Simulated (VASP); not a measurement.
# Fe (Im-3m) in VASP: a series of runs, part 2 of 2

VASP 6.6.1. Earlier steps stand in the parts before.

**3. Single point, PBEsol, collinear spin, ferromagnetic start**

The input, INCAR:

```
SYSTEM = Fe
PREC = Accurate
ENCUT = 600
EDIFF = 1E-6
ISMEAR = 0
SIGMA = 0.1
LREAL = .False.
LASPH = .True.
NELM = 200
ALGO = Normal
ISIF = 2
LWAVE = .False.
LCHARG = .False.
ISPIN = 2
MAGMOM = 4 4
LORBIT = 11
LMAXMIX = 4
GGA = PS
NBANDS = 19
GGA_COMPAT = .False.
```

The input, KPOINTS:

```
regular mesh
0
Gamma
  11 11 11
  0 0 0
```

The input, POSCAR:

```
Fe
1.0
    2.8604800000      0.0000000000      0.0000000000
    0.0000000000      2.8604800000      0.0000000000
    0.0000000000      0.0000000000      2.8604800000
Fe
2
Direct
    0.0000000000      0.0000000000      0.0000000000
    0.5000000000      0.5000000000      0.5000000000
```

Potentials or basis: VASP PAW PBE potentials, release 64 (Fe).

On the command line:

```sh
$ cat potpaw_PBE.64/Fe/POTCAR > POTCAR
$ mpirun -np 1 vasp_std > vasp.out
```

OUTCAR:

```text
SYSTEM = Fe
   PREC = Accurate
   ENCUT = 600
   EDIFF = 1E-6
   ISMEAR = 0
   LREAL = .False.
   LASPH = .True.
   NELM = 200
   ISIF = 2
   ISPIN = 2
   LORBIT = 11
   GGA = PS

 ion  position               nearest neighbor table
   1  0.000  0.000  0.000-   2 2.48   2 2.48   2 2.48   2 2.48   2 2.48   2 2.48   2 2.48   2 2.48

   2  0.500  0.500  0.500-   1 2.48   1 2.48   1 2.48   1 2.48   1 2.48   1 2.48   1 2.48   1 2.48

  LATTYP: Found a simple cubic cell.
 ALAT       =     2.8604800000

  Lattice vectors:

 A1 = (   2.8604800000,   0.0000000000,   0.0000000000)
 A2 = (   0.0000000000,   2.8604800000,   0.0000000000)
 A3 = (   0.0000000000,   0.0000000000,   2.8604800000)

Analysis of symmetry for initial positions (statically):
=====================================================================
 Subroutine PRICEL returns following result:

  LATTYP: Found a body centered cubic cell.
 ALAT       =     2.8604800000
[... 12 lines left out ...]
 Subroutine GETGRP returns: Found 48 space group operations
 (whereof 48 operations were pure point group operations)
 out of a pool of 48 trial point group operations.

The static configuration has the point symmetry O_h .

Analysis of symmetry for dynamics (positions and initial velocities):
=====================================================================
 Subroutine PRICEL returns following result:

  LATTYP: Found a body centered cubic cell.
 ALAT       =     2.8604800000
[... 12 lines left out ...]
 Subroutine GETGRP returns: Found 48 space group operations
 (whereof 48 operations were pure point group operations)
 out of a pool of 48 trial point group operations.

The dynamic configuration has the point symmetry O_h .

Analysis of structural, dynamic, and magnetic symmetry:
=====================================================================
 Subroutine PRICEL returns following result:

  LATTYP: Found a body centered cubic cell.
 ALAT       =     2.8604800000
[... 12 lines left out ...]
 Subroutine GETGRP returns: Found 48 space group operations
 (whereof 48 operations were pure point group operations)
 out of a pool of 48 trial point group operations.

The overall configuration has the point symmetry O_h .

 Subroutine INISYM returns: Found 48 space group operations
 (whereof 48 operations are pure point group operations),
 and found     2 'primitive' translations

----------------------------------------------------------------------------------------

                                     Primitive cell

  volume of cell :      11.7027

  direct lattice vectors                    reciprocal lattice vectors
     1.430240000  1.430240000 -1.430240000     0.349591677  0.349591677  0.000000000
    -1.430240000  1.430240000  1.430240000    -0.000000000  0.349591677  0.349591677
     1.430240000 -1.430240000  1.430240000     0.349591677  0.000000000  0.349591677

  length of vectors
     2.477248347  2.477248347  2.477248347     0.494397291  0.494397291  0.494397291

  position of ions in fractional coordinates (direct lattice)
     0.000000000  0.000000000  0.000000000

  ion indices of the primitive-cell ions
   primitive index   ion index
                 1           1

----------------------------------------------------------------------------------------

 KPOINTS: regular mesh

Automatic generation of k-mesh.
 Grid dimensions read from file:
 generate k-points for:   11   11   11

[... 52 lines left out ...]
   NGXF,Y,Z  is equivalent  to a cutoff of  27.90, 27.90, 27.90 a.u.
 SYSTEM =  Fe
   PREC   = accura    normal or accurate (medium, high low for compatibility)
   ISTART =      0    job   : 0-new  1-cont  2-samecut
   ICHARG =      2    charge: 1-file 2-atom 10-const
   ISPIN  =      2    spin polarized calculation?
   LNONCOLLINEAR =      F non collinear calculations
   LSORBIT =      F    spin-orbit coupling
   LASPH  =      T    aspherical Exc in radial PAW
   ENCUT  =  600.0 eV  44.10 Ry    6.64 a.u.   5.71  5.71  5.71*2*pi/ulx,y,z
   NELM   =    200;   NELMIN=  2; NELMDL= -5     # of ELM steps
   EDIFF  = 0.1E-05   stopping-criterion for ELM
   LREAL  =      F    real-space projection
[... 7 lines left out ...]
   TEBEG  =    0.0;   TEEND  =   0.0 temperature during run
   PSTRESS=    0.0 pullay stress
   NELECT =      16.0000    total number of electrons
   NUPDOWN=      -1.0000    fix difference up-down
   EMIN   =  10.00;   EMAX   =-10.00  energy-range for DOS
   EFERMI =   0.00;   METHOD = LEGACY
   ISMEAR =     0;   SIGMA  =   0.10  broadening in eV -4-tet -1-fermi 0-gaus
   EFERMI_NEDOS =   21; number of points for ismear=-14 and -15
   IALGO  =     38    algorithm
   IMIX   =      4    mixing-type and parameters
     AMIX     =   0.40;   BMIX     =  1.00
     AMIX_MAG =   1.60;   BMIX_MAG =  1.00
  volume/ion in A,a.u.               =      11.70        78.97
  Fermi-wavevector in a.u.,A,eV,Ry     =   1.442146  2.725261 28.297196  2.079785
  Thomas-Fermi vector in A             =   2.560699
   LORBIT       =     11    0 simple, 1 ext, 2 COOP (PROOUT), +10 PAW based schemes
   GGA     = PS    functional components
   LHFCALC =     F    Hartree Fock is set to
   AEXX    =    0.0000 exact exchange contribution
   IVDW    =     0    specifies the selected vdW correction
   LEPSILON=     F    determine dielectric tensor
   LRPA    =     F    only Hartree local field effects (RPA)
 spin polarized calculation
 Gauss-broadening in eV      SIGMA  =   0.10
  energy-cutoff  :      600.00
  volume of cell :       23.41
 maximum number of plane-waves:       800
 NGX is ok and might be reduce to    24

 number of electron      15.9999996 magnetization       4.4705775

 Free energy of the ion-electron system (eV)
  ---------------------------------------------------
  ext. energy  EPLUGINS =         0.00000000
  ---------------------------------------------------
  free energy    TOTEN  =       -17.75436979 eV

  energy without entropy =      -17.74382848  energy(sigma->0) =      -17.74909914

 E-fermi :   5.3336     XC(G=0): -13.1095

 val. band max:        5.3154867150   @ k =   0.0909   0.0909   0.0909
 cond. band min:       5.3447684176   @ k =   0.2727   0.1818   0.0909
 fundamental gap:      0.0292817026
 Fermi energy:         5.3335678036

 spin component 1

 k-point     1 :       0.0000    0.0000    0.0000
  band No.  band energies     occupation
      1      -2.9817      1.00000
      2       0.6842      1.00000
      3       0.6842      1.00000
      4       3.1034      1.00000
      5       3.1034      1.00000
      6       3.1034      1.00000
[... 517 lines left out ...]
     18      25.0904      0.00000
     19      29.1042      0.00000

 [... further k-points ...]

 spin component 2

 k-point     1 :       0.0000    0.0000    0.0000
  band No.  band energies     occupation
      1      -2.7218      1.00000
      2       2.4956      1.00000
      3       2.4956      1.00000
      4       5.0721      0.99989
      5       5.0722      0.99989
      6       5.0722      0.99989
[... 517 lines left out ...]
     18      25.6268      0.00000
     19      29.3756      0.00000

 [... further k-points ...]

------------------------ aborting loop because EDIFF is reached ----------------------------------------

  FORCE on cell =-STRESS in cart. coord.  units (eV):
  Direction    XX          YY          ZZ          XY          YZ          ZX
  --------------------------------------------------------------------------------------
  -------------------------------------------------------------------------------------
  Total       -2.0975116     -2.0975116     -2.0975116     -0.0000000     -0.0000000      0.0000000
  in kB     -143.5814071   -143.5814071   -143.5814071     -0.0000000     -0.0000000      0.0000000
  external PRESSURE =    -143.5814071 kB  Pullay stress =       0.0000000 kB

 VOLUME and BASIS-vectors are now :
 -----------------------------------------------------------------------------
  energy-cutoff  :      600.00
  volume of cell :       23.41
      direct lattice vectors                 reciprocal lattice vectors
     2.860480000  0.000000000  0.000000000     0.349591677  0.000000000  0.000000000
     0.000000000  2.860480000  0.000000000     0.000000000  0.349591677  0.000000000
     0.000000000  0.000000000  2.860480000     0.000000000  0.000000000  0.349591677

 POSITION                                       TOTAL-FORCE (eV/Angst)
 -----------------------------------------------------------------------------------
      0.00000      0.00000      0.00000        -0.000000      0.000000     -0.000000
      1.43024      1.43024      1.43024         0.000000     -0.000000      0.000000
 -----------------------------------------------------------------------------------
    total drift:                                0.000000      0.000000     -0.000000

  FREE ENERGIE OF THE ION-ELECTRON SYSTEM (eV)
  ---------------------------------------------------
  free  energy   TOTEN  =       -17.7543697932 eV

  energy  without entropy=      -17.7438284781  energy(sigma->0) =      -17.74909914

 total charge

# of ion       s       p       d       tot
------------------------------------------
    1        0.478   0.516   6.218   7.213
    2        0.478   0.516   6.218   7.213
--------------------------------------------------
tot          0.957   1.033  12.435  14.425

 magnetization (x)

# of ion       s       p       d       tot
------------------------------------------
    1       -0.012  -0.046   2.287   2.228
    2       -0.012  -0.046   2.287   2.228
--------------------------------------------------
tot         -0.025  -0.093   4.573   4.456
```

OSZICAR:

```text
N       E                     dE             d eps       ncg     rms          rms(c)
DAV:   1     0.814848206681E+02    0.81485E+02   -0.85338E+03  4552   0.127E+03
DAV:   2    -0.152929832550E+02   -0.96778E+02   -0.86182E+02  4259   0.211E+02
DAV:   3    -0.190031794882E+02   -0.37102E+01   -0.35839E+01  4677   0.533E+01
DAV:   4    -0.190349915139E+02   -0.31812E-01   -0.31793E-01  4804   0.461E+00
DAV:   5    -0.190353401174E+02   -0.34860E-03   -0.34860E-03  4774   0.443E-01    0.179E+01
DAV:   6    -0.179157508347E+02    0.11196E+01   -0.73665E+00  4634   0.543E+01    0.745E+00
DAV:   7    -0.177872268445E+02    0.12852E+00   -0.60299E-01  4943   0.137E+01    0.477E+00
DAV:   8    -0.177702195370E+02    0.17007E-01   -0.74060E-03  5397   0.884E-01    0.171E+00
DAV:   9    -0.177549632395E+02    0.15256E-01   -0.20808E-03  6682   0.737E-01    0.340E-01
DAV:  10    -0.177543585733E+02    0.60467E-03   -0.82628E-04  4951   0.432E-01    0.463E-02
DAV:  11    -0.177543683360E+02   -0.97628E-05   -0.22109E-05  5246   0.557E-02    0.345E-02
DAV:  12    -0.177543732808E+02   -0.49448E-05   -0.45193E-06  4788   0.218E-02    0.191E-02
DAV:  13    -0.177543709650E+02    0.23158E-05   -0.34343E-07  2482   0.713E-03    0.113E-02
DAV:  14    -0.177543697786E+02    0.11864E-05   -0.23090E-07  2413   0.441E-03    0.156E-03
DAV:  15    -0.177543697932E+02   -0.14625E-07   -0.41341E-08  2380   0.228E-03
   1 F= -.17754370E+02 E0= -.17749099E+02  d E =-.105413E-01  mag=     4.4706
```

stdout:

```text
POSCAR found type information on POSCAR Fe
 POSCAR found :  1 types and       2 ions
 scaLAPACK will be used
 -----------------------------------------------------------------------------
|                                                                             |
|                                                                             |
|     You enforced a specific xc type in the INCAR file but a different       |
|     I HOPE YOU KNOW WHAT YOU ARE DOING!                                     |
|                                                                             |
 -----------------------------------------------------------------------------

 LDA part: xc-table for (Slater+PW92), standard interpolation
 POSCAR, INCAR and KPOINTS ok, starting setup
 FFT: planning ... GRIDC
 FFT: planning ... GRID_SOFT
 FFT: planning ... GRID
 WAVECAR not read
 entering main loop
```

Wall time 37 s (1 thread of Intel Xeon (Emerald Rapids), shared host); peak memory 0.17 GiB.

What came out:

* Free energy: -17.7544 eV
* Pressure: -14.4 GPa
* Net moment: 4.47 μB per cell
* Site moments: Fe +2.23 μB
* Valence electrons inside the program's atomic spheres: Fe 7.21

Levels at points of the mesh, in eV from the Fermi level:
Spin up:
| k point | band 7 | band 8 | band 9 | band 10 | band 11 | band 12 | band 13 | band 14 |
| --- | --- | --- | --- | --- | --- | --- | --- | --- |
| (0.00, 0.00, 0.00) | -1.03 | -1.03 | 0.10 | 0.10 | 0.10 | 9.66 | 9.66 | 9.66 |
Spin down:
```
           k point  band 4  band 5  band 6  band 7  band 8  band 9
(0.00, 0.00, 0.00)   -0.26   -0.26   -0.26    1.65    1.65    2.34
```

Caveat: the cell stands under tension; the PAW data sets were made with another functional, which shifts forces and pressure a little.

**4. Single point, PBEsol**

The input, INCAR:

```
SYSTEM = Fe
  ALGO = Normal
  EDIFF = 1E-6
  ENCUT = 600
  GGA = PS
  GGA_COMPAT = .FALSE.
  ISIF = 2
  ISMEAR = 0
  LASPH = .TRUE.
  LCHARG = .TRUE.
  LELF = .TRUE.
  LREAL = .FALSE.
  LVHAR = .TRUE.
  LWAVE = .FALSE.
  NBANDS = 15
  NELM = 120
  PREC = Accurate
  SIGMA = 0.1
```

The input, KPOINTS:

```
k-points
0
G
  11 11 11
  0 0 0
```

POSCAR is that of step 3.

On the command line:

```sh
$ cat potpaw_PBE.64/Fe/POTCAR > POTCAR
$ mpirun -np 1 vasp_std > vasp.out
```

Wall time 12 s (1 thread of Intel Xeon 8481C, shared host); peak memory 0.15 GiB.

Results (log left out):

```yaml
Free_energy: -16.6848 eV
Pressure: -31.7 GPa
Band_gap_on_the_k_mesh: zero (bands 8 and 9 overlap by 0.77 eV)
```

Levels at points of the mesh, in eV from the Fermi level:
```tsv
k point	band 5	band 6	band 7	band 8	band 9	band 10	band 11	band 12
(0.00, 0.00, 0.00)	-1.53	-1.53	-0.04	-0.04	0.89	0.89	0.89	9.73
```

Caveat: the cell stands under tension; the PAW data sets were made with another functional, which shifts forces and pressure a little; the run has no spin polarisation.

**5. Overview**

```tsv
spin	gap on the mesh (eV)	pressure (GPa)	moment (μB)
collinear, antiferromagnetic start	none	-19.0	0.00
collinear, ferromagnetic start	none	-14.4	4.47
off	none	-31.7	-
```

Alike in all rows: task single point; level PBEsol; potentials or basis VASP PAW PBE potentials, release 64 (Fe); cell as given; k mesh 11 × 11 × 11; cutoff (eV) 600; smearing gaussian 0.1 eV.

Caveats: the cell stands under tension; the PAW data sets were made with another functional, which shifts forces and pressure a little; the antiferromagnetic order is the one typed at the start, and another may lie lower (at least some runs).

Absolute energies hang on the potentials; compare differences alone.

The gap in the log of VASP goes by the Fermi energy; the results here count the filled bands.